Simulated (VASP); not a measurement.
# Al (Fm-3m) in VASP: single point with LDA

Aim: the single point of Al with LDA.

Everything below comes from runs of VASP 6.6.1. Logs are shortened: lines on timing, memory, paths and dates and some standing lists are left out, and cuts for length are marked.

## 1. The cell of the first run

Symmetry: Fm-3m, No. 225, cubic system. Conventional cell: a = 3.983 Å, b = 3.983 Å, c = 3.983 Å, α = 90.00°, β = 90.00°, γ = 90.00°. Al (site symmetry m-3m) has 12 Al at 2.82 Å within 3.7 Å.

## 2. Single point, LDA

INCAR reads:

```
SYSTEM = Al
PREC     = Accurate       ! precision mode
ENCUT    = 500            ! plane-wave cutoff, eV
EDIFF    = 1E-6           ! SCF threshold, eV
ISMEAR   = 1              ! smearing method
SIGMA    = 0.1            ! smearing width, eV
LREAL    = .FALSE.        ! projectors in reciprocal space
LASPH    = .TRUE.         ! aspherical terms in the spheres
NELM     = 120            ! most SCF steps
ALGO     = Normal         ! electronic algorithm
ISIF     = 2              ! what is computed and relaxed
LWAVE    = .FALSE.        ! write WAVECAR
LCHARG   = .TRUE.         ! write CHGCAR
LELF     = .TRUE.         ! ELF
LVHAR    = .TRUE.       
NBANDS   = 8              ! bands
GGA_COMPAT= .FALSE.
```

KPOINTS reads:

```
regular mesh
0
G
  20 20 20
  0 0 0
```

POSCAR reads:

```
Al
1.0
    0.0000000000      1.9913803323      1.9913803323
    1.9913803323      0.0000000000      1.9913803323
    1.9913803323      1.9913803323      0.0000000000
Al
1
Direct
    0.0000000000      0.0000000000      0.0000000000
```

Potentials or basis: VASP PAW LDA potentials, release 64 (Al).

Started as:

```console
> cat potpaw_LDA.64/Al/POTCAR > POTCAR
> mpirun -np 1 vasp_std > vasp.out
```

OUTCAR:

```text
SYSTEM = Al
   PREC = Accurate
   ENCUT = 500
   EDIFF = 1E-6
   ISMEAR = 1
   LREAL = .FALSE.
   LASPH = .TRUE.
   NELM = 120
   ISIF = 2

 ion  position               nearest neighbor table
   1  0.000  0.000  0.000-

  LATTYP: Found a face centered cubic cell.
 ALAT       =     3.9827606646

  Lattice vectors:

 A1 = (   0.0000000000,   1.9913803323,   1.9913803323)
 A2 = (   1.9913803323,   0.0000000000,   1.9913803323)
 A3 = (   1.9913803323,   1.9913803323,   0.0000000000)

Analysis of symmetry for initial positions (statically):
=====================================================================
 Subroutine PRICEL returns:
 Original cell was already a primitive cell.

 Routine SETGRP: Setting up the symmetry group for a
 face centered cubic supercell.

 Subroutine GETGRP returns: Found 48 space group operations
 (whereof 48 operations were pure point group operations)
 out of a pool of 48 trial point group operations.

The static configuration has the point symmetry O_h .

Analysis of symmetry for dynamics (positions and initial velocities):
=====================================================================
 Subroutine PRICEL returns:
 Original cell was already a primitive cell.

 Routine SETGRP: Setting up the symmetry group for a
 face centered cubic supercell.

 Subroutine GETGRP returns: Found 48 space group operations
 (whereof 48 operations were pure point group operations)
 out of a pool of 48 trial point group operations.

The dynamic configuration has the point symmetry O_h .

 Subroutine INISYM returns: Found 48 space group operations
 (whereof 48 operations are pure point group operations),
 and found     1 'primitive' translations

----------------------------------------------------------------------------------------

                                     Primitive cell

  volume of cell :      15.7940

  direct lattice vectors                    reciprocal lattice vectors
     0.000000000  1.991380332  1.991380332    -0.251082122  0.251082122  0.251082122
     1.991380332  0.000000000  1.991380332     0.251082122 -0.251082122  0.251082122
     1.991380332  1.991380332  0.000000000     0.251082122  0.251082122 -0.251082122

  length of vectors
     2.816237074  2.816237074  2.816237074     0.434886993  0.434886993  0.434886993

  position of ions in fractional coordinates (direct lattice)
     0.000000000  0.000000000  0.000000000

  ion indices of the primitive-cell ions
   primitive index   ion index
                 1           1

----------------------------------------------------------------------------------------

 KPOINTS: regular mesh

Automatic generation of k-mesh.
 Grid dimensions read from file:
 generate k-points for:   20   20   20

 Generating k-lattice:

  Cartesian coordinates                     Fractional coordinates (reciprocal lattice)
    -0.012554106  0.012554106  0.012554106     0.050000000  0.000000000  0.000000000
     0.012554106 -0.012554106  0.012554106     0.000000000  0.050000000  0.000000000
     0.012554106  0.012554106 -0.012554106     0.000000000  0.000000000  0.050000000

  Length of vectors
     0.021744350  0.021744350  0.021744350

  Shift w.r.t. Gamma in fractional coordinates (k-lattice)
     0.000000000  0.000000000  0.000000000

 Subroutine IBZKPT returns following result:
 ===========================================

 Found    256 irreducible k-points:

 Following reciprocal coordinates:
            Coordinates               Weight
  0.000000  0.000000  0.000000      1.000000
  0.050000  0.000000  0.000000      8.000000
  0.100000  0.000000  0.000000      8.000000
  0.150000  0.000000  0.000000      8.000000
  0.200000  0.000000  0.000000      8.000000
  0.250000  0.000000  0.000000      8.000000
[... 16 lines left out ...]
 -0.400000  0.050000  0.000000     24.000000
 -0.350000  0.050000  0.000000     24.000000
 [... further k-points ...]
   k-points           NKPTS =    256   k-points in BZ     NKDIM =    256   number of bands    NBANDS=      8
   number of dos      NEDOS =    301   number of ions     NIONS =      1
   total plane-waves  NPLWV =  13824
   dimension x,y,z NGX =    24 NGY =   24 NGZ =   24
   dimension x,y,z NGXF=    48 NGYF=   48 NGZF=   48
   ions per type =               1
   NGX,Y,Z   is equivalent  to a cutoff of  14.17, 14.17, 14.17 a.u.
   NGXF,Y,Z  is equivalent  to a cutoff of  28.33, 28.33, 28.33 a.u.
 SYSTEM =  Al
   PREC   = accura    normal or accurate (medium, high low for compatibility)
   ISTART =      0    job   : 0-new  1-cont  2-samecut
   ICHARG =      2    charge: 1-file 2-atom 10-const
   ISPIN  =      1    spin polarized calculation?
   LNONCOLLINEAR =      F non collinear calculations
   LSORBIT =      F    spin-orbit coupling
   LASPH  =      T    aspherical Exc in radial PAW
   ENCUT  =  500.0 eV  36.75 Ry    6.06 a.u.   5.13  5.13  5.13*2*pi/ulx,y,z
   NELM   =    120;   NELMIN=  2; NELMDL= -5     # of ELM steps
   EDIFF  = 0.1E-05   stopping-criterion for ELM
   LREAL  =      F    real-space projection
   EDIFFG = 0.1E-04   stopping-criterion for IOM
   NSW    =      0    number of steps for IOM
   IBRION =     -1    ionic relax: 0-MD 1-quasi-New 2-CG
   NFREE  =      0    steps in history (QN), initial steepest desc. (CG)
   ISIF   =      2    stress and relaxation
   ISYM   =      2    0-nonsym 1-usesym 2-fastsym
   POTIM  = 0.5000    time-step for ionic-motion
   TEBEG  =    0.0;   TEEND  =   0.0 temperature during run
   PSTRESS=    0.0 pullay stress
   NELECT =       3.0000    total number of electrons
   NUPDOWN=      -1.0000    fix difference up-down
   EMIN   =  10.00;   EMAX   =-10.00  energy-range for DOS
   EFERMI =   0.00;   METHOD = LEGACY
   ISMEAR =     1;   SIGMA  =   0.10  broadening in eV -4-tet -1-fermi 0-gaus
   EFERMI_NEDOS =   21; number of points for ismear=-14 and -15
   IALGO  =     38    algorithm
   IMIX   =      4    mixing-type and parameters
     AMIX     =   0.40;   BMIX     =  1.00
     AMIX_MAG =   1.60;   BMIX_MAG =  1.00
  volume/ion in A,a.u.               =      15.79       106.58
  Fermi-wavevector in a.u.,A,eV,Ry     =   0.941061  1.778347 12.049258  0.885596
  Thomas-Fermi vector in A             =   2.068534
   LORBIT       =      0    0 simple, 1 ext, 2 COOP (PROOUT), +10 PAW based schemes
   GGA     = CA    functional components
   LHFCALC =     F    Hartree Fock is set to
   AEXX    =    0.0000 exact exchange contribution
   IVDW    =     0    specifies the selected vdW correction
   LEPSILON=     F    determine dielectric tensor
   LRPA    =     F    only Hartree local field effects (RPA)
 non-spin polarized calculation
 Methfessel and Paxton  Order N= 1 SIGMA  =   0.10
  energy-cutoff  :      500.00
  volume of cell :       15.79
 maximum number of plane-waves:       415
 NGX is ok and might be reduce to    24

 number of electron       3.0000000 magnetization

 Free energy of the ion-electron system (eV)
  ---------------------------------------------------
  ext. energy  EPLUGINS =         0.00000000
  ---------------------------------------------------
  free energy    TOTEN  =        -4.19085035 eV

  energy without entropy =       -4.19060083  energy(sigma->0) =       -4.19076718

 E-fermi :   8.3195     XC(G=0): -10.5068

 val. band max:        8.3028328827   @ k =  -0.3000   0.5000   0.2000
 cond. band min:       8.3213859192   @ k =  -0.3500   0.3500   0.0000
 fundamental gap:      0.0185530365
 Fermi energy:         8.3194895629

 k-point     1 :       0.0000    0.0000    0.0000
  band No.  band energies     occupation
      1      -3.1525      2.00000
      2      21.0616      0.00000
      3      21.0616      0.00000
      4      21.0616      0.00000
      5      22.7220      0.00000
      6      22.7220      0.00000
      7      22.7220      0.00000
      8      25.1847      0.00000

 k-point     2 :       0.0500    0.0000    0.0000
  band No.  band energies     occupation
      1      -3.0827      2.00000
      2      19.7718      0.00000
      3      20.8150      0.00000
      4      20.8150      0.00000
      5      23.0767      0.00000
      6      23.0767      0.00000
      7      23.2507      0.00000
      8      25.9018      0.00000

 k-point     3 :       0.1000    0.0000    0.0000
  band No.  band energies     occupation
      1      -2.8735      2.00000
      2      17.7649      0.00000
      3      20.3669      0.00000
      4      20.3669      0.00000
      5      23.3911      0.00000
      6      23.8315      0.00000
      7      23.8315      0.00000
      8      26.6831      0.00000

 k-point     4 :       0.1500    0.0000    0.0000
  band No.  band energies     occupation
      1      -2.5256      2.00000
      2      15.7071      0.00000
      3      19.9469      0.00000
      4      19.9469      0.00000
      5      23.2743      0.00000
      6      24.5701      0.00000
      7      24.5701      0.00000
      8      25.8737      0.00000

 k-point     5 :       0.2000    0.0000    0.0000
  band No.  band energies     occupation
      1      -2.0401      2.00000
      2      13.6956      0.00000
      3      19.6132      0.00000
      4      19.6132      0.00000
      5      23.1146      0.00000
      6      24.2006      0.00000
      7      24.2006      0.00000
      8      26.3229      0.00000
[... 177 lines left out ...]
 k-point    22 :      -0.4500    0.0500    0.0000
  band No.  band energies     occupation
      1       2.8509      2.00000
      2       4.6460      2.00000
      3      18.1832      0.00000
      4      19.2064      0.00000
      5      20.6124      0.00000
      6      20.7974      0.00000
      7      24.1078      0.00000
      8      24.9601      0.00000

 k-point    23 :      -0.4000    0.0500    0.0000
  band No.  band energies     occupation
      1       1.6701      2.00000
      2       6.1097      2.00000
      3      17.9196      0.00000
      4      19.7396      0.00000
      5      20.5359      0.00000
      6      21.1553      0.00000
      7      23.7850      0.00000
      8      25.5410      0.00000

 k-point    24 :      -0.3500    0.0500    0.0000
  band No.  band energies     occupation
      1       0.6109      2.00000
      2       7.6935      2.00000
      3      17.7746      0.00000
      4      20.3645      0.00000
      5      20.4127      0.00000
      6      21.8101      0.00000
      7      23.5795      0.00000
      8      26.2201      0.00000

 [... further k-points ...]
[... 5 lines left out ...]
  --------------------------------------------------------------------------------------
  -------------------------------------------------------------------------------------
  Total        0.0070484      0.0070484      0.0070484      0.0000000     -0.0000000      0.0000000
  in kB        0.7150029      0.7150029      0.7150029      0.0000000     -0.0000000      0.0000000
  external PRESSURE =       0.7150029 kB  Pullay stress =       0.0000000 kB

 VOLUME and BASIS-vectors are now :
 -----------------------------------------------------------------------------
  energy-cutoff  :      500.00
  volume of cell :       15.79
      direct lattice vectors                 reciprocal lattice vectors
     0.000000000  1.991380332  1.991380332    -0.251082122  0.251082122  0.251082122
     1.991380332  0.000000000  1.991380332     0.251082122 -0.251082122  0.251082122
     1.991380332  1.991380332  0.000000000     0.251082122  0.251082122 -0.251082122

 POSITION                                       TOTAL-FORCE (eV/Angst)
 -----------------------------------------------------------------------------------
      0.00000      0.00000      0.00000        -0.000000      0.000000      0.000000
 -----------------------------------------------------------------------------------
    total drift:                                0.000000     -0.000000     -0.000000

  FREE ENERGIE OF THE ION-ELECTRON SYSTEM (eV)
  ---------------------------------------------------
  free  energy   TOTEN  =        -4.1908503478 eV

  energy  without entropy=       -4.1906008296  energy(sigma->0) =       -4.19076718
```

Wall time 16 s (1 thread of Intel Xeon 8481C, shared host); peak memory 0.14 GiB.

Results:

| Property | Result |
| --- | --- |
| Free energy | -4.1909 eV |
| Pressure | 0.1 GPa |
| Band gap on the k mesh | zero (an odd number of electrons rules out a gap without spin polarisation) |

Levels at points of the mesh, in eV from the Fermi level:
```
           k point  band 1  band 2  band 3  band 4  band 5
(0.00, 0.00, 0.00)  -11.47   12.74   12.74   12.74   14.40
(0.50, 0.00, 0.00)   -4.79   -4.52   11.57   11.57   11.64
(0.50, 0.50, 0.00)   -3.07   -1.69    5.24    5.67    5.67
```
